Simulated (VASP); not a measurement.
Set up this calculation in VASP 6.6.1, as the native input.

```yaml
Task: single point
Functional: PBEsol
Potentials_or_basis: VASP PAW PBE potentials, release 64 (Sn_d)
Cutoff: 400 eV
k_mesh: 6 × 6 × 3
Occupations: fermi-dirac, width 0.05 eV
Spin: no spin polarisation
Dipole_correction: no
Further_INCAR_settings: ALGO = Normal; EDIFF = 1e-06; NBANDS = 51
```

The structure of Sn lies in POSCAR:

```
Sn
1.0
    2.8377960000     -2.8377960000      0.0000000000
    0.0000000000      2.8377960000     -2.8377960000
    7.9231466682      7.9231466682      7.9231466682
Sn
6
Direct
    0.0000000000      0.0000000000      0.0200420000
    0.0000000000      0.0000000000      0.2299580000
    0.3333330000      0.6666670000      0.3533750000
    0.3333330000      0.6666670000      0.5632910000
    0.6666670000      0.3333330000      0.6867090000
    0.6666670000      0.3333330000      0.8966250000
```

The input as run:

INCAR

```
ALGO = Normal
EDIFF = 1E-6
ENCUT = 400
GGA = PS
GGA_COMPAT = F
ISIF = 2
ISMEAR = -1
LASPH = T
LCHARG = F
LREAL = F
LWAVE = F
NBANDS = 51
NELM = 120
PREC = Accurate
SIGMA = 0.05
```

KPOINTS

```
k-points
0
Gamma
  6 6 3
```

Potentials or basis: VASP PAW PBE potentials, release 64 (Sn_d).

The run is started by

```console
$ cat potpaw_PBE.64/Sn_d/POTCAR > POTCAR
$ mpirun -np 1 vasp_std > vasp.out
```

Results of the run:

The pressure is 1.3 GPa, the largest force is 0.021 eV/Å and the band gap on the k mesh is zero (bands 42 and 43 overlap by 2.74 eV).

Caveat: the PAW data sets were made with another functional, which shifts forces and pressure a little; spin-orbit coupling is left out, which moves the levels of the heavy elements.

Wall time 100 s on 1 thread of Intel Xeon 8481C, on a shared host, peak memory 0.28 GiB.
